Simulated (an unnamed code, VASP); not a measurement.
**InGa: VASP beside the unnamed code**

The input INCAR:

```
ALGO = Normal
EDIFF = 1E-7
EDIFFG = -0.005
ENCUT = 600
GGA = PS
IBRION = 2
ISIF = 3
ISMEAR = 0
LASPH = True
LCHARG = False
LREAL = False
LWAVE = False
NELM = 100
NSW = 100
PREC = Accurate
SIGMA = 0.1
```

KPOINTS

```
k-points
0
Gamma
  12 12 12
```

Contents of POSCAR:

```
InGa
1.0
    0.0000000000      3.1260835522      3.1260835522
    3.1260835522      0.0000000000      3.1260835522
    3.1260835522      3.1260835522      0.0000000000
In Ga
1 1
Direct
    0.0000000000      0.0000000000      0.0000000000
    0.7500000000      0.7500000000      0.7500000000
```

Input for the unnamed code:

```yaml
crystal:
  lattice:
    - [0.0, 3.1260835522, 3.1260835522]
    - [3.1260835522, 0.0, 3.1260835522]
    - [3.1260835522, 3.1260835522, 0.0]
  atoms:
    - { symbol: In, position: [0.0, 0.0, 0.0] }
    - { symbol: Ga, position: [0.75, 0.75, 0.75] }
basis:
  ecutwfc: 420
kpoints:
  mp_grid: { grid: [12, 12, 12] }
hamiltonian:
  xc: pbesol
scf:
  occupations: { method: gaussian, width: 0.1 }
output:
  forces: true
  stress: true
  eigenvalues: true
relax:
  adjacent_minimum: "off"
  f_tol: 0.005
  max_steps: 80
  cell: { stress_tol: 0.05 }
```

Alike in both runs: task relaxation of cell and atoms; functional PBEsol; k mesh 12 × 12 × 12; occupations gaussian, width 0.1 eV; no spin polarisation.

|  | VASP | unnamed code |
| --- | --- | --- |
| version | VASP 6.6.1 | unnamed code |
| potentials or method | VASP PAW PBE potentials, release 64 (In_d, Ga_d) | scalar-relativistic, plane waves, PAW |
| plane-wave cutoff (eV) | 600 | 420 |
| valence electrons in the cell | 26 | 26 |

VASP gave:

```
gap on the k mesh at the Fermi level, each at its own relaxed structure (eV)  : none
relaxed volume (Å³/atom)                                                      : 29.36
relaxed length of the cell vector where the two differ most in proportion (Å) : 4.363
```

Problem. What did the unnamed code give for the same quantities?

Solution. gap on the k mesh at the Fermi level, each at its own relaxed structure (eV): none; relaxed volume (Å³/atom): 29.35; relaxed length of the cell vector where the two differ most in proportion (Å): 4.362.

VASP's potentials were made for PBE, not for PBEsol. A gap of «none» marks a metal or a gap that the smearing closes.
